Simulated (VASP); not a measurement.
# TaHSeS in VASP: single point with PBE+D3(BJ)

Aim: the single point of TaHSeS with PBE+D3(BJ).

Program: VASP 6.6.1. These are calculated values, not measurements. Logs are shortened: lines on timing, memory, paths and dates and some standing lists are left out, and cuts for length are marked.

### Step 1. The cell of the first run

The cell holds a slab with vacuum, 4 atoms: a = 3.375 Å, b = 3.375 Å, c = 18.741 Å, α = 90.00°, β = 90.00°, γ = 120.00°.

### Step 2. Single point, PBE+D3(BJ), collinear spin

The input, INCAR:

```
PREC = Accurate
ENCUT = 520
EDIFF = 1E-6
ISMEAR = 0
SIGMA = 0.1
LREAL = F
LASPH = T
NELM = 150
ALGO = Fast
ISIF = 2
LWAVE = F
LCHARG = F
ISPIN = 2
MAGMOM = 0 0 0 1
LORBIT = 11
LMAXMIX = 4
LDIPOL = T
IDIPOL = 3
DIPOL = 0.5 0.5 0.327
GGA = PE
IVDW = 12
NBANDS = 24
```

The input, KPOINTS:

```
regular mesh
0
Gamma
  9 9 1
```

The input, POSCAR:

```
TaHSeS
1.0
    3.3748481083      0.0000000000      0.0000000000
   -1.6874240542      2.9227041957      0.0000000000
    0.0000000000      0.0000000000     18.7410736773
Ta S Se H
1 1 1 1
Direct
    0.0000000000      0.0000000000      0.3056522398
    0.3333333333      0.6666666667      0.3863745377
    0.3333333333      0.6666666667      0.2134349434
    0.8333333333      1.0000000000      0.4023591665
```

Potentials or basis: VASP PAW PBE potentials, release 64 (Ta_pv, S, Se, H).

Run with:

```console
cat potpaw_PBE.64/Ta_pv/POTCAR potpaw_PBE.64/S/POTCAR potpaw_PBE.64/Se/POTCAR potpaw_PBE.64/H/POTCAR > POTCAR
mpirun -np 1 vasp_std > vasp.out
```

OUTCAR:

```text
PREC = Accurate
   ENCUT = 520
   EDIFF = 1E-6
   ISMEAR = 0
   LREAL = F
   LASPH = T
   NELM = 150
   ISIF = 2
   ISPIN = 2
   LORBIT = 11
   GGA = PE
   IVDW = 12
 IVDW          = 12

 ion  position               nearest neighbor table
   1  0.000  0.000  0.306-   4 1.90   2 2.47   2 2.47   2 2.47   3 2.60   3 2.60   3 2.60
   2  0.333  0.667  0.386-   4 1.52   1 2.47   1 2.47   1 2.47
   3  0.333  0.667  0.213-   1 2.60   1 2.60   1 2.60
   4  0.833  0.000  0.402-   2 1.52   1 1.90

  LATTYP: Found a hexagonal cell.
 ALAT       =     3.3748481083
 C/A-ratio  =     5.5531606389

  Lattice vectors:

 A1 = (   3.3748481083,   0.0000000000,   0.0000000000)
 A2 = (  -1.6874240542,   2.9227041957,   0.0000000000)
 A3 = (   0.0000000000,   0.0000000000,  18.7410736773)

Analysis of symmetry for initial positions (statically):
=====================================================================
 Subroutine PRICEL returns:
 Original cell was already a primitive cell.

 Routine SETGRP: Setting up the symmetry group for a
 hexagonal supercell.

 Subroutine GETGRP returns: Found  1 space group operations
 (whereof  1 operations were pure point group operations)
 out of a pool of 24 trial point group operations.

The static configuration has the point symmetry C_1 .

Analysis of symmetry for dynamics (positions and initial velocities):
=====================================================================
 Subroutine PRICEL returns:
 Original cell was already a primitive cell.

 Routine SETGRP: Setting up the symmetry group for a
 hexagonal supercell.

 Subroutine GETGRP returns: Found  1 space group operations
 (whereof  1 operations were pure point group operations)
 out of a pool of 24 trial point group operations.

The dynamic configuration has the point symmetry C_1 .

Analysis of structural, dynamic, and magnetic symmetry:
=====================================================================
 Subroutine PRICEL returns:
 Original cell was already a primitive cell.

 Routine SETGRP: Setting up the symmetry group for a
 hexagonal supercell.

 Subroutine GETGRP returns: Found  1 space group operations
 (whereof  1 operations were pure point group operations)
 out of a pool of 24 trial point group operations.

The overall configuration has the point symmetry C_1 .

 Subroutine INISYM returns: Found  1 space group operations
 (whereof  1 operations are pure point group operations),
 and found     1 'primitive' translations

----------------------------------------------------------------------------------------

                                     Primitive cell

  volume of cell :     184.8560

  direct lattice vectors                    reciprocal lattice vectors
     3.374848108  0.000000000  0.000000000     0.296309632  0.171074446  0.000000000
    -1.687424054  2.922704196  0.000000000     0.000000000  0.342148891  0.000000000
     0.000000000  0.000000000 18.741073677     0.000000000  0.000000000  0.053358736

  length of vectors
     3.374848108  3.374848108 18.741073677     0.342148891  0.342148891  0.053358736

  position of ions in fractional coordinates (direct lattice)
     0.000000000  0.000000000  0.305652240
     0.333333333  0.666666667  0.386374538
     0.333333333  0.666666667  0.213434943
     0.833333333  0.000000000  0.402359166

  ion indices of the primitive-cell ions
   primitive index   ion index
                 1           1
                 2           2
                 3           3
                 4           4

----------------------------------------------------------------------------------------

 KPOINTS: regular mesh

Automatic generation of k-mesh.
 Grid dimensions read from file:
 generate k-points for:    9    9    1

 Generating k-lattice:

  Cartesian coordinates                     Fractional coordinates (reciprocal lattice)
     0.032923292  0.019008272  0.000000000     0.111111111  0.000000000  0.000000000
     0.000000000  0.038016543  0.000000000     0.000000000  0.111111111  0.000000000
     0.000000000  0.000000000  0.053358736     0.000000000  0.000000000  1.000000000

  Length of vectors
     0.038016543  0.038016543  0.053358736

  Shift w.r.t. Gamma in fractional coordinates (k-lattice)
     0.000000000  0.000000000  0.000000000

 Subroutine IBZKPT returns following result:
 ===========================================

 Found     41 irreducible k-points:

 Following reciprocal coordinates:
            Coordinates               Weight
  0.000000  0.000000  0.000000      1.000000
  0.111111 -0.000000  0.000000      2.000000
  0.000000  0.111111  0.000000      2.000000
 -0.111111  0.111111  0.000000      2.000000
  0.222222  0.000000  0.000000      2.000000
  0.000000  0.222222  0.000000      2.000000
[... 16 lines left out ...]
  0.333333  0.111111  0.000000      2.000000
 -0.111111  0.444444  0.000000      2.000000
 [... further k-points ...]
   k-points           NKPTS =     41   k-points in BZ     NKDIM =     41   number of bands    NBANDS=     24
   number of dos      NEDOS =    301   number of ions     NIONS =      4
   total plane-waves  NPLWV = 109760
   dimension x,y,z NGX =    28 NGY =   28 NGZ =  140
   dimension x,y,z NGXF=    56 NGYF=   56 NGZF=  280
   ions per type =               1   1   1   1
   NGX,Y,Z   is equivalent  to a cutoff of  13.79, 13.79, 12.42 a.u.
   NGXF,Y,Z  is equivalent  to a cutoff of  27.59, 27.59, 24.84 a.u.
 SYSTEM =  unknown system
   PREC   = accura    normal or accurate (medium, high low for compatibility)
   ISTART =      0    job   : 0-new  1-cont  2-samecut
   ICHARG =      2    charge: 1-file 2-atom 10-const
   ISPIN  =      2    spin polarized calculation?
   LNONCOLLINEAR =      F non collinear calculations
   LSORBIT =      F    spin-orbit coupling
   LASPH  =      T    aspherical Exc in radial PAW
   ENCUT  =  520.0 eV  38.22 Ry    6.18 a.u.   6.27  6.27 34.85*2*pi/ulx,y,z
   NELM   =    150;   NELMIN=  2; NELMDL= -5     # of ELM steps
   EDIFF  = 0.1E-05   stopping-criterion for ELM
   LREAL  =      F    real-space projection
   EDIFFG = 0.1E-04   stopping-criterion for IOM
   NSW    =      0    number of steps for IOM
   IBRION =     -1    ionic relax: 0-MD 1-quasi-New 2-CG
   NFREE  =      0    steps in history (QN), initial steepest desc. (CG)
   ISIF   =      2    stress and relaxation
   ISYM   =      2    0-nonsym 1-usesym 2-fastsym
   POTIM  = 0.5000    time-step for ionic-motion
   TEBEG  =    0.0;   TEEND  =   0.0 temperature during run
   PSTRESS=    0.0 pullay stress
   NELECT =      24.0000    total number of electrons
   NUPDOWN=      -1.0000    fix difference up-down
   EMIN   =  10.00;   EMAX   =-10.00  energy-range for DOS
   EFERMI =   0.00;   METHOD = LEGACY
   ISMEAR =     0;   SIGMA  =   0.10  broadening in eV -4-tet -1-fermi 0-gaus
   EFERMI_NEDOS =   21; number of points for ismear=-14 and -15
   IALGO  =     68    algorithm
   IMIX   =      4    mixing-type and parameters
     AMIX     =   0.40;   BMIX     =  1.00
     AMIX_MAG =   1.60;   BMIX_MAG =  1.00
  volume/ion in A,a.u.               =      46.21       311.87
  Fermi-wavevector in a.u.,A,eV,Ry     =   0.828961  1.566509  9.349600  0.687176
  Thomas-Fermi vector in A             =   1.941426
   LORBIT       =     11    0 simple, 1 ext, 2 COOP (PROOUT), +10 PAW based schemes
   GGA     = PE    functional components
   LHFCALC =     F    Hartree Fock is set to
   AEXX    =    0.0000 exact exchange contribution
   IVDW    =    12    specifies the selected vdW correction
   LEPSILON=     F    determine dielectric tensor
   LRPA    =     F    only Hartree local field effects (RPA)
 spin polarized calculation
 RMM-DIIS sequential band-by-band and
 Gauss-broadening in eV      SIGMA  =   0.10
  energy-cutoff  :      520.00
  volume of cell :      184.86
 maximum number of plane-waves:      5001
 NGX is ok and might be reduce to    28
   NGX = 13   NGY = 13   NGZ = 69

 number of electron      24.0000000 magnetization       0.0000175

 dipolmoment           0.000000      0.000000     -0.050289 electrons x Angstroem

 Free energy of the ion-electron system (eV)
  ---------------------------------------------------
  ext. energy  EPLUGINS =         0.00000000
  ---------------------------------------------------
  free energy    TOTEN  =       -24.77967754 eV

  energy without entropy =      -24.77967754  energy(sigma->0) =      -24.77967754

 E-fermi :  -0.6484     XC(G=0):  -4.1109

 val. band max:       -1.1914987353   @ k =   0.3333   0.3333   0.0000
 cond. band min:      -0.1444945251   @ k =  -0.2222   0.3333   0.0000
 fundamental gap:      1.0470042102
 Fermi energy:        -0.6483605518

 spin component 1

 k-point     1 :       0.0000    0.0000    0.0000
  band No.  band energies     occupation
      1     -36.1647      1.00000
      2     -35.9499      1.00000
      3     -35.9250      1.00000
      4     -17.1255      1.00000
      5     -14.8874      1.00000
      6      -8.3065      1.00000
[... 16 lines left out ...]
     23       6.4720      0.00000
     24       6.9480      0.00000

 k-point     2 :       0.1111   -0.0000    0.0000
  band No.  band energies     occupation
      1     -36.1593      1.00000
      2     -35.9642      1.00000
      3     -35.9491      1.00000
      4     -16.9650      1.00000
      5     -14.7872      1.00000
      6      -8.2576      1.00000
[... 16 lines left out ...]
     23       6.7210      0.00000
     24       7.2509      0.00000
[... 565 lines left out ...]
     23       7.4893      0.00000
     24       7.9138      0.00000

 k-point    24 :      -0.1111    0.4444    0.0000
  band No.  band energies     occupation
      1     -36.1804      1.00000
      2     -36.1198      1.00000
      3     -35.9920      1.00000
      4     -15.7615      1.00000
      5     -13.8927      1.00000
      6      -9.6647      1.00000
[... 16 lines left out ...]
     23       7.4361      0.00000
     24       7.9420      0.00000

 [... further k-points ...]

 spin component 2

 k-point     1 :       0.0000    0.0000    0.0000
  band No.  band energies     occupation
      1     -36.1647      1.00000
      2     -35.9499      1.00000
      3     -35.9250      1.00000
      4     -17.1255      1.00000
      5     -14.8874      1.00000
      6      -8.3065      1.00000
[... 16 lines left out ...]
     23       6.4724      0.00000
     24       6.9478      0.00000

 k-point     2 :       0.1111   -0.0000    0.0000
  band No.  band energies     occupation
      1     -36.1593      1.00000
      2     -35.9642      1.00000
      3     -35.9490      1.00000
      4     -16.9650      1.00000
      5     -14.7872      1.00000
      6      -8.2576      1.00000
[... 16 lines left out ...]
     23       6.7107      0.00000
     24       7.2334      0.00000
[... 565 lines left out ...]
     23       7.4859      0.00000
     24       7.9045      0.00000

 k-point    24 :      -0.1111    0.4444    0.0000
  band No.  band energies     occupation
      1     -36.1804      1.00000
      2     -36.1198      1.00000
      3     -35.9920      1.00000
      4     -15.7615      1.00000
      5     -13.8927      1.00000
      6      -9.6647      1.00000
[... 16 lines left out ...]
     23       7.4241      0.00000
     24       7.9398      0.00000

 [... further k-points ...]

------------------------ aborting loop because EDIFF is reached ----------------------------------------

 vacuum level on the upper side and lower side of the slab       (xc-potential included)        -0.450         0.446

 Edisp (eV)   -1.01653

 E8    (eV) :    -0.4596

  FORCE on cell =-STRESS in cart. coord.  units (eV):
  Direction    XX          YY          ZZ          XY          YZ          ZX
  --------------------------------------------------------------------------------------
  -------------------------------------------------------------------------------------
  Total       1.44936     1.58464     0.88356     0.23816    -0.40943    -0.81230
  in kB      12.56182    13.73436     7.65797     2.06421    -3.54863    -7.04032
  external pressure =       11.32 kB  Pullay stress =        0.00 kB

 VOLUME and BASIS-vectors are now :
 -----------------------------------------------------------------------------
  energy-cutoff  :      520.00
  volume of cell :      184.86
      direct lattice vectors                 reciprocal lattice vectors
     3.374848108  0.000000000  0.000000000     0.296309632  0.171074446  0.000000000
    -1.687424054  2.922704196  0.000000000     0.000000000  0.342148891  0.000000000
     0.000000000  0.000000000 18.741073677     0.000000000  0.000000000  0.053358736

 POSITION                                       TOTAL-FORCE (eV/Angst)
 -----------------------------------------------------------------------------------
      0.00000      0.00000      5.72825         0.397130      0.366958     -0.895593
     -0.00000      1.94847      7.24107        -0.984703     -0.247995      0.780608
     -0.00000      1.94847      4.00000         0.109464     -0.051220      0.132419
      2.81237      0.00000      7.54064         0.478109     -0.067743     -0.017433
 -----------------------------------------------------------------------------------
    total drift:                               -0.000018     -0.000009     -0.000313

  FREE ENERGIE OF THE ION-ELECTRON SYSTEM (eV)
  ---------------------------------------------------
  free  energy   TOTEN  =       -25.7962124827 eV

  energy  without entropy=      -25.7962124827  energy(sigma->0) =      -25.79621248

 vacuum level on the upper side and lower side of the slab         2.920         3.842

 total charge

# of ion       s       p       d       tot
------------------------------------------
    1        0.285   6.190   2.421   8.896
    2        1.336   2.416   0.000   3.752
    3        1.473   2.368   0.050   3.891
    4        0.512   0.038   0.000   0.550
--------------------------------------------------
tot          3.606  11.012   2.472  17.090

 magnetization (x)

# of ion       s       p       d       tot
------------------------------------------
    1       -0.000  -0.000   0.000   0.000
    2       -0.000  -0.000   0.000  -0.000
    3       -0.000  -0.000   0.000  -0.000
    4        0.000  -0.000   0.000   0.000
--------------------------------------------------
tot         -0.000  -0.000   0.000  -0.000
```

Wall time 5.7 min (1 thread of Intel Xeon 6975P-C (Granite Rapids), shared host); peak memory 0.63 GiB.

Results:

```
Free energy                                           : -25.7962 eV
Largest force                                         : 1.281 eV/Å
Band gap on the k mesh                                : 1.05 eV (least direct gap 1.06 eV)
Net moment                                            : 0.00 μB per cell
Valence electrons inside the program's atomic spheres : Ta 8.90; S 3.75; Se 3.89; H 0.55
Dispersion energy per atom                            : -0.254 eV
```

Forces in eV/Å, atoms in the order of the input:
```
Ta   0.397  0.367 -0.896
S   -0.985 -0.248  0.781
Se   0.109 -0.051  0.132
H    0.478 -0.068 -0.017
```

Caveat: spin-orbit coupling is left out, which moves the levels of the heavy elements.
